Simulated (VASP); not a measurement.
## Si2Bi2Se: relaxation of cell and atoms with PBE

Crystal: Si2Bi2Se.

```
Si Bi Se
1.0
     5.71663    0.00000    0.00000
    -2.85831    4.95075    0.00000
     0.00000    0.00000    4.52828
Si Bi Se
2 2 1
Direct
  0.33333 0.66667 0.83190
  0.66667 0.33333 0.83190
  0.33333 0.66667 0.35075
  0.66667 0.33333 0.35075
  0.00000 0.00000 0.16462
```

The cell was generated, and may not be a known phase.

- Program: VASP 6.6.1
- Task: relaxation of cell and atoms
- Functional: PBE
- Potentials or basis: VASP PAW PBE potentials, release 64 (Si, Bi_d, Se)
- Cutoff: 500 eV
- k mesh: 3 × 3 × 3
- Occupations: gaussian, width 0.15 eV
- Spin: no spin polarisation
- Dipole correction: no
- Further INCAR settings: ALGO = Normal; EDIFF = 1e-07; IBRION = 2; EDIFFG = -0.08; NSW = 36; ISIF = 3

```json
{"Relaxed volume": "27.96 Å³/atom", "Relaxed cell": "a = 5.139 Å, b = 5.139 Å, c = 6.113 Å, α = 90.00°, β = 90.00°, γ = 120.00°", "Space group after relaxing (to 0.1 Å)": "P6mm (No. 183)", "Energy gained by relaxing": "1193.5 meV/atom", "Ionic steps": "15", "Pressure after relaxing": "-0.2 GPa", "Largest force after relaxing": "0.043 eV/Å", "Band gap on the k mesh": "zero (bands 22 and 23 overlap by 1.67 eV)"}
```

Forces in eV/Å, atoms in the order of the input:
```
Si   0.000  0.000  0.009
Si   0.000  0.000  0.009
Bi   0.000  0.000  0.013
Bi   0.000  0.000  0.013
Se   0.000  0.000 -0.043
```

Stress tensor (GPa, compression positive):
```
-0.20  0.00  0.00
 0.00 -0.20  0.00
 0.00  0.00 -0.29
```

The path:
| step | energy change (eV) | largest force (eV/Å) | pressure (GPa) | volume (Å³) |
| --- | --- | --- | --- | --- |
| 1 | 0.0000 | 3.5221 | 17.69 | 128.16 |
| 2 | -4.6500 | 0.2920 | -6.45 | 180.72 |
| 3 | -4.6266 | 0.5990 | -3.58 | 161.83 |
| 4 | -4.7360 | 0.2370 | -5.62 | 173.13 |
| 5 | -5.7260 | 0.7170 | -2.04 | 150.27 |
| 6 | -5.7342 | 0.7734 | -1.47 | 148.61 |
| 7 | -5.8093 | 0.7618 | 0.19 | 142.73 |
| 8 | -5.8108 | 0.7595 | 0.50 | 141.79 |
| 9 | -5.8703 | 0.6002 | 0.39 | 140.57 |
| 10 | -5.9446 | 0.1630 | 0.33 | 136.95 |
| 11 | -5.9530 | 0.2225 | -0.22 | 138.64 |
| 12 | -5.9540 | 0.1980 | -0.09 | 138.21 |
| 13 | -5.9632 | 0.1103 | -0.01 | 138.51 |
| 14 | -5.9671 | 0.0808 | 0.12 | 138.87 |
| 15 | -5.9677 | 0.0435 | -0.23 | 139.79 |

Final structure:
```
Si Bi Se
1.0
     5.13853    0.00000    0.00000
    -2.56926    4.45009    0.00000
     0.00000    0.00000    6.11302
Si Bi Se
2 2 1
Direct
  0.33333 0.66667 0.87942
  0.66667 0.33333 0.87942
  0.33333 0.66667 0.33309
  0.66667 0.33333 0.33309
  0.00000 0.00000 0.10492
```

Levels at points of the mesh, in eV from the Fermi level:
```
           k point  band 20  band 21  band 22  band 23  band 24  band 25
(0.00, 0.00, 0.00)    -3.44    -1.56    -0.86    -0.66    -0.66     2.33
```

Wall time 7.7 min on 1 thread of Intel(R) Xeon(R) Processor (Emerald Rapids) (shared host), peak memory 0.25 GiB.

Caveat: the k points lie up to 0.47 Å⁻¹ apart in the final cell, too coarse for converged energies and pressures of a metal; a cell axis changed by over 15 % at a fixed basis, so the end point is rough; spin-orbit coupling is left out, which moves the levels of the heavy elements; the relaxation stopped at a loose force limit of 0.08 eV/Å, so its end isn't a converged minimum.
